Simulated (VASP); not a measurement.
# Tm2N (P-3m1) in VASP: single point with PBE

Aim: the single point of Tm2N with PBE.

Program: VASP 6.6.1. These are calculated values, not measurements. Logs are shortened: lines on timing, memory, paths and dates and some standing lists are left out, and cuts for length are marked.

### 1 The cell of the first run

It takes space group P-3m1 (No. 164, trigonal). Conventional cell: a = 3.426 Å, b = 3.426 Å, c = 5.800 Å, α = 90.00°, β = 90.00°, γ = 120.00°. Tm (site symmetry 3m) has 3 N at 2.37 Å within 3.1 Å. Within 3.1 Å of N (site symmetry -3m) lie 6 Tm at 2.37 Å.

The cell was generated, and may not be a known phase.

### 2 Single point, PBE

Input file INCAR:

```
ALGO = All
EDIFF = 1E-6
ENCUT = 800
GGA = PE
GGA_COMPAT = F
ISEARCH = 1
ISIF = 2
ISMEAR = 0
KPAR = 4
LASPH = T
LCHARG = F
LMAXMIX = 6
LREAL = F
LWAVE = F
NBANDS = 32
NELM = 300
PREC = Accurate
SIGMA = 0.1
```

Input file KPOINTS:

```
k-points
0
Gamma
  18 18 8
```

Input file POSCAR:

```
Tm2N
1.0
    3.4258409701      0.0000000000      0.0000000000
   -1.7129204851      2.9668653095      0.0000000000
    0.0000000000      0.0000000000      5.8000415939
Tm N
2 1
Direct
    0.3333333333      0.6666666667      0.2260725550
    0.6666666667      0.3333333333      0.7739274450
    0.0000000000      0.0000000000      0.0000000000
```

Potentials or basis: VASP PAW PBE potentials, release 64 (Tm, N).

The run is started by

```bash
cat potpaw_PBE.64/Tm/POTCAR potpaw_PBE.64/N/POTCAR > POTCAR
mpirun -np 4 vasp_std > vasp.out
```

OUTCAR:

```text
EDIFF = 1E-6
   ENCUT = 800
   GGA = PE
   ISIF = 2
   ISMEAR = 0
   LASPH = T
   LREAL = F
   NELM = 300
   PREC = Accurate

 ion  position               nearest neighbor table
   1  0.333  0.667  0.226-   3 2.37   3 2.37   3 2.37   2 3.28   2 3.28   2 3.28   2 3.74   2 3.74
                             2 3.74
   2  0.667  0.333  0.774-   3 2.37   3 2.37   3 2.37   1 3.28   1 3.28   1 3.28   1 3.74   1 3.74
                             1 3.74
   3  0.000  0.000  0.000-   1 2.37   2 2.37   2 2.37   1 2.37   2 2.37   1 2.37

  LATTYP: Found a hexagonal cell.
 ALAT       =     3.4258409701
 C/A-ratio  =     1.6930270974

  Lattice vectors:

 A1 = (   3.4258409701,   0.0000000000,   0.0000000000)
 A2 = (  -1.7129204851,   2.9668653095,   0.0000000000)
 A3 = (   0.0000000000,   0.0000000000,   5.8000415939)

Analysis of symmetry for initial positions (statically):
=====================================================================
 Subroutine PRICEL returns:
 Original cell was already a primitive cell.

 Routine SETGRP: Setting up the symmetry group for a
 hexagonal supercell.

 Subroutine GETGRP returns: Found 12 space group operations
 (whereof 12 operations were pure point group operations)
 out of a pool of 24 trial point group operations.

The static configuration has the point symmetry D_3d.

Analysis of symmetry for dynamics (positions and initial velocities):
=====================================================================
 Subroutine PRICEL returns:
 Original cell was already a primitive cell.

 Routine SETGRP: Setting up the symmetry group for a
 hexagonal supercell.

 Subroutine GETGRP returns: Found 12 space group operations
 (whereof 12 operations were pure point group operations)
 out of a pool of 24 trial point group operations.

The dynamic configuration has the point symmetry D_3d.

 Subroutine INISYM returns: Found 12 space group operations
 (whereof 12 operations are pure point group operations),
 and found     1 'primitive' translations

----------------------------------------------------------------------------------------

                                     Primitive cell

  volume of cell :      58.9517

  direct lattice vectors                    reciprocal lattice vectors
     3.425840970  0.000000000  0.000000000     0.291899130  0.168528042  0.000000000
    -1.712920485  2.966865310  0.000000000     0.000000000  0.337056083  0.000000000
     0.000000000  0.000000000  5.800041594     0.000000000  0.000000000  0.172412557

  length of vectors
     3.425840970  3.425840970  5.800041594     0.337056083  0.337056083  0.172412557

  position of ions in fractional coordinates (direct lattice)
     0.333333333  0.666666667  0.226072555
     0.666666667  0.333333333  0.773927445
     0.000000000  0.000000000  0.000000000

  ion indices of the primitive-cell ions
   primitive index   ion index
                 1           1
                 2           2
                 3           3

----------------------------------------------------------------------------------------

 KPOINTS: k-points

Automatic generation of k-mesh.
 Grid dimensions read from file:
 generate k-points for:   18   18    8

 Generating k-lattice:

  Cartesian coordinates                     Fractional coordinates (reciprocal lattice)
     0.016216618  0.009362669  0.000000000     0.055555556 -0.000000000  0.000000000
     0.000000000  0.018725338  0.000000000     0.000000000  0.055555556  0.000000000
     0.000000000  0.000000000  0.021551570     0.000000000  0.000000000  0.125000000

  Length of vectors
     0.018725338  0.018725338  0.021551570

  Shift w.r.t. Gamma in fractional coordinates (k-lattice)
     0.000000000  0.000000000  0.000000000

 Subroutine IBZKPT returns following result:
 ===========================================

 Found    266 irreducible k-points:

 Following reciprocal coordinates:
            Coordinates               Weight
  0.000000  0.000000  0.000000      1.000000
  0.055556 -0.000000  0.000000      6.000000
  0.111111 -0.000000  0.000000      6.000000
  0.166667 -0.000000  0.000000      6.000000
  0.222222 -0.000000  0.000000      6.000000
  0.277778 -0.000000  0.000000      6.000000
[... 16 lines left out ...]
  0.333333  0.111111  0.000000     12.000000
  0.388889  0.111111  0.000000     12.000000
 [... further k-points ...]
   k-points           NKPTS =    266   k-points in BZ     NKDIM =    266   number of bands    NBANDS=     32
   number of dos      NEDOS =    301   number of ions     NIONS =      3
   total plane-waves  NPLWV =  55296
   dimension x,y,z NGX =    32 NGY =   32 NGZ =   54
   dimension x,y,z NGXF=    64 NGYF=   64 NGZF=  108
   ions per type =               2   1
   NGX,Y,Z   is equivalent  to a cutoff of  15.53, 15.53, 15.48 a.u.
   NGXF,Y,Z  is equivalent  to a cutoff of  31.06, 31.06, 30.96 a.u.
 SYSTEM =  unknown system
   PREC   = accura    normal or accurate (medium, high low for compatibility)
   ISTART =      0    job   : 0-new  1-cont  2-samecut
   ICHARG =      2    charge: 1-file 2-atom 10-const
   ISPIN  =      1    spin polarized calculation?
   LNONCOLLINEAR =      F non collinear calculations
   LSORBIT =      F    spin-orbit coupling
   LASPH  =      T    aspherical Exc in radial PAW
   ENCUT  =  800.0 eV  58.80 Ry    7.67 a.u.   7.90  7.90 13.38*2*pi/ulx,y,z
   NELM   =    300;   NELMIN=  2; NELMDL= -5     # of ELM steps
   EDIFF  = 0.1E-05   stopping-criterion for ELM
   LREAL  =      F    real-space projection
   EDIFFG = 0.1E-04   stopping-criterion for IOM
   NSW    =      0    number of steps for IOM
   IBRION =     -1    ionic relax: 0-MD 1-quasi-New 2-CG
   NFREE  =      0    steps in history (QN), initial steepest desc. (CG)
   ISIF   =      2    stress and relaxation
   ISYM   =      2    0-nonsym 1-usesym 2-fastsym
   POTIM  = 0.5000    time-step for ionic-motion
   TEBEG  =    0.0;   TEEND  =   0.0 temperature during run
   PSTRESS=    0.0 pullay stress
   NELECT =      51.0000    total number of electrons
   NUPDOWN=      -1.0000    fix difference up-down
   EMIN   =  10.00;   EMAX   =-10.00  energy-range for DOS
   EFERMI =   0.00;   METHOD = LEGACY
   ISMEAR =     0;   SIGMA  =   0.10  broadening in eV -4-tet -1-fermi 0-gaus
   EFERMI_NEDOS =   21; number of points for ismear=-14 and -15
   IALGO  =     58    algorithm
   IMIX   =      4    mixing-type and parameters
     AMIX     =   0.40;   BMIX     =  1.00
     AMIX_MAG =   1.60;   BMIX_MAG =  1.00
  volume/ion in A,a.u.               =      19.65       132.61
  Fermi-wavevector in a.u.,A,eV,Ry     =   1.559910  2.947802 33.107313  2.433319
  Thomas-Fermi vector in A             =   2.663199
   LORBIT       =      0    0 simple, 1 ext, 2 COOP (PROOUT), +10 PAW based schemes
   GGA     = PE    functional components
   LHFCALC =     F    Hartree Fock is set to
   AEXX    =    0.0000 exact exchange contribution
   IVDW    =     0    specifies the selected vdW correction
   LEPSILON=     F    determine dielectric tensor
   LRPA    =     F    only Hartree local field effects (RPA)
 non-spin polarized calculation
 Gauss-broadening in eV      SIGMA  =   0.10
  energy-cutoff  :      800.00
  volume of cell :       58.95
 maximum number of plane-waves:      3058
   NGX = 15   NGY = 15   NGZ = 27

 number of electron      50.9999995 magnetization

 Free energy of the ion-electron system (eV)
  ---------------------------------------------------
  ext. energy  EPLUGINS =         0.00000000
  ---------------------------------------------------
  free energy    TOTEN  =       -18.57267214 eV

  energy without entropy =      -18.44692064  energy(sigma->0) =      -18.50979639

 E-fermi :   2.9724     XC(G=0): -10.9957

 val. band max:        2.9741272648   @ k =  -0.1111   0.4444   0.1250
 cond. band min:       2.9753148802   @ k =   0.2222   0.0556   0.0000
 fundamental gap:      0.0011876154
 Fermi energy:         2.9724167450

 k-point     1 :       0.0000    0.0000    0.0000
  band No.  band energies     occupation
      1     -46.5481      2.00000
      2     -46.4855      2.00000
      3     -20.4685      2.00000
      4     -19.6366      2.00000
      5     -19.6366      2.00000
      6     -19.5498      2.00000
[... 24 lines left out ...]
     31       6.7169      0.00000
     32       8.0659      0.00000

 k-point     2 :       0.0556   -0.0000    0.0000
  band No.  band energies     occupation
      1     -46.5464      2.00000
      2     -46.4847      2.00000
      3     -20.4604      2.00000
      4     -19.6624      2.00000
      5     -19.6446      2.00000
      6     -19.5709      2.00000
[... 24 lines left out ...]
     31       6.9005      0.00000
     32       7.8785      0.00000

 k-point     3 :       0.1111   -0.0000    0.0000
  band No.  band energies     occupation
      1     -46.5416      2.00000
      2     -46.4824      2.00000
      3     -20.4371      2.00000
      4     -19.7333      2.00000
      5     -19.6667      2.00000
      6     -19.6304      2.00000
[... 24 lines left out ...]
     31       6.9730      0.00000
     32       7.5668      0.00000

 k-point     4 :       0.1667   -0.0000    0.0000
  band No.  band energies     occupation
      1     -46.5340      2.00000
      2     -46.4789      2.00000
      3     -20.4026      2.00000
      4     -19.8379      2.00000
      5     -19.7149      2.00000
      6     -19.6984      2.00000
[... 24 lines left out ...]
     31       7.1487      0.00000
     32       7.5760      0.00000

 k-point     5 :       0.2222   -0.0000    0.0000
  band No.  band energies     occupation
      1     -46.5246      2.00000
      2     -46.4749      2.00000
      3     -20.3655      2.00000
      4     -19.9597      2.00000
      5     -19.8088      2.00000
      6     -19.7348      2.00000
[... 584 lines left out ...]
     31       7.5586      0.00000
     32       8.5571      0.00000

 k-point    22 :       0.2778    0.1111    0.0000
  band No.  band energies     occupation
      1     -46.5009      2.00000
      2     -46.4672      2.00000
      3     -20.3552      2.00000
      4     -20.1414      2.00000
      5     -19.9702      2.00000
      6     -19.8166      2.00000
[... 24 lines left out ...]
     31       7.9746      0.00000
     32       8.4694      0.00000

 k-point    23 :       0.3333    0.1111    0.0000
  band No.  band energies     occupation
      1     -46.4921      2.00000
      2     -46.4656      2.00000
      3     -20.4024      2.00000
      4     -20.1903      2.00000
      5     -19.9585      2.00000
      6     -19.8603      2.00000
[... 24 lines left out ...]
     31       8.1872      0.00000
     32       8.8788      0.00000

 k-point    24 :       0.3889    0.1111    0.0000
  band No.  band energies     occupation
      1     -46.4857      2.00000
      2     -46.4652      2.00000
      3     -20.4440      2.00000
      4     -20.2196      2.00000
      5     -19.9331      2.00000
      6     -19.8909      2.00000
[... 24 lines left out ...]
     31       8.1013      0.00000
     32       9.3060      0.00000

 [... further k-points ...]

------------------------ aborting loop because EDIFF is reached ----------------------------------------

  FORCE on cell =-STRESS in cart. coord.  units (eV):
  Direction    XX          YY          ZZ          XY          YZ          ZX
  --------------------------------------------------------------------------------------
  -------------------------------------------------------------------------------------
  Total        0.8666426      0.8666426      1.9543408     -0.0000000      0.0000000     -0.0000000
  in kB       23.5534484     23.5534484     53.1147021     -0.0000000      0.0000000     -0.0000000
  external PRESSURE =      33.4071996 kB  Pullay stress =       0.0000000 kB

 VOLUME and BASIS-vectors are now :
 -----------------------------------------------------------------------------
  energy-cutoff  :      800.00
  volume of cell :       58.95
      direct lattice vectors                 reciprocal lattice vectors
     3.425840970  0.000000000  0.000000000     0.291899130  0.168528042  0.000000000
    -1.712920485  2.966865310  0.000000000     0.000000000  0.337056083  0.000000000
     0.000000000  0.000000000  5.800041594     0.000000000  0.000000000  0.172412557

 POSITION                                       TOTAL-FORCE (eV/Angst)
 -----------------------------------------------------------------------------------
     -0.00000      1.97791      1.31123        -0.000000      0.000000      0.045297
      1.71292      0.98896      4.48881         0.000000     -0.000000     -0.045297
      0.00000      0.00000      0.00000         0.000000      0.000000      0.000000
 -----------------------------------------------------------------------------------
    total drift:                                0.000000     -0.000000      0.000000

  FREE ENERGIE OF THE ION-ELECTRON SYSTEM (eV)
  ---------------------------------------------------
  free  energy   TOTEN  =       -18.5726721398 eV

  energy  without entropy=      -18.4469249462  energy(sigma->0) =      -18.50979854
```

Run time: 16 min. Hardware: 4 MPI ranks of Intel Xeon Platinum 8375C at 2.90GHz (Ice Lake), shared host; peak memory 1.7 GiB.

Results:

```
Free energy            : -18.5727 eV
Pressure               : 3.3 GPa
Largest force          : 0.045 eV/Å
Band gap on the k mesh : zero (an odd number of electrons rules out a gap without spin polarisation)
```

Forces in eV/Å, atoms in the order of the input:
```
Tm   0.000  0.000  0.045
Tm   0.000  0.000 -0.045
N    0.000  0.000  0.000
```

Stress tensor (GPa, compression positive):
```
2.36 0.00 0.00
0.00 2.36 0.00
0.00 0.00 5.31
```

Levels at points of the mesh, in eV from the Fermi level:
```
           k point  band 23  band 24  band 25  band 26  band 27  band 28  band 29  band 30
(0.00, 0.00, 0.00)    -0.07    -0.07    -0.06     0.05     0.05     3.04     3.33     3.71
(0.50, 0.00, 0.00)    -0.13    -0.11    -0.08    -0.04    -0.03     0.59     1.16     4.67
(0.00, 0.00, 0.50)    -0.07    -0.07     0.00     0.00     0.12     0.91     3.23     3.23
(0.50, 0.00, 0.50)    -0.13    -0.12    -0.09     0.06     0.42     0.61     0.98     3.36
```

Caveat: the cell stands under pressure; spin-orbit coupling is left out, which moves the levels of the heavy elements; the run has no spin polarisation; semilocal functionals describe open f shells poorly, which spoils levels, moments and volumes. Spin polarisation is off, so any magnetic state and its effect on volume and gap are missing.
